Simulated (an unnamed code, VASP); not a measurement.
# Li2O: VASP beside the unnamed code

The input INCAR:

```
ALGO = Normal
EDIFF = 1E-6
ENCUT = 750
GGA = PE
GGA_COMPAT = F
ISIF = 2
ISMEAR = 0
LASPH = T
LCHARG = T
LELF = T
LREAL = F
LVHAR = T
LWAVE = F
NBANDS = 13
NELM = 120
PREC = Accurate
SIGMA = 0.024
```

File KPOINTS:

```
k-points
0
Gamma
  10 10 10
```

POSCAR

```
Li2O
1.0
    0.0000000000      2.3268543819      2.3268543819
    2.3268543819      0.0000000000      2.3268543819
    2.3268543819      2.3268543819      0.0000000000
O Li
1 2
Direct
    0.0000000000      0.0000000000      0.0000000000
    0.2500000000      0.2500000000      0.2500000000
    0.7500000000      0.7500000000      0.7500000000
```

The input input.yaml:

```yaml
crystal:
  lattice:
    - [0.0, 2.3268543819, 2.3268543819]
    - [2.3268543819, 0.0, 2.3268543819]
    - [2.3268543819, 2.3268543819, 0.0]
  atoms:
    - { symbol: O, position: [0.0, 0.0, 0.0] }
    - { symbol: Li, position: [0.25, 0.25, 0.25] }
    - { symbol: Li, position: [0.75, 0.75, 0.75] }
hamiltonian:
  xc: pbe
  pseudopotentials: { kind: paw }
kpoints:
  mp_grid: { grid: [10, 10, 10] }
scf:
  occupations: { method: gaussian, width: 0.024 }
output:
  forces: true
  stress: true
  eigenvalues: true
```

Alike in both runs: task single point; functional PBE; k mesh 10 × 10 × 10; occupations gaussian, width 0.024 eV; no spin polarisation.

|  | VASP | unnamed code |
| --- | --- | --- |
| version | VASP 6.6.1 | unnamed code |
| potentials or method | VASP PAW PBE potentials, release 64 (O, Li_sv) | unnamed-code PAW |
| plane-wave cutoff (eV) | 750 | 420 |
| valence electrons in the cell | 12 | 12 |

|  | VASP | unnamed code | unnamed code less VASP |
| --- | --- | --- | --- |
| gap on the k mesh at the Fermi level (eV) | 4.94 | 4.95 | +0.012 |
| least direct gap on the mesh (eV) | 5.11 | 5.11 | -0.001 |
| pressure (GPa) | -1.7 | -1.4 | +0.35 |

Time and hardware:

|  | VASP | unnamed code |
| --- | --- | --- |
| wall time | not given | 0.29 s |
| run on | 1 core | 2 threads |
| processor | Intel Xeon 6975P-C | Intel Xeon 6975P-C (Granite Rapids) |
| launch command | `mpirun -np 1 vasp_std > vasp.out` | `dft run input.yaml --threads 2 --pin off --max-ram 5632MiB --backend cpu --events-out ev --progress --plain --runs-dir out` |

Each time is that of a single run on a shared host, so it is rough. A run may also have computed things that aren't shown. The unnamed code was a development build. These times show the scale of the cost.
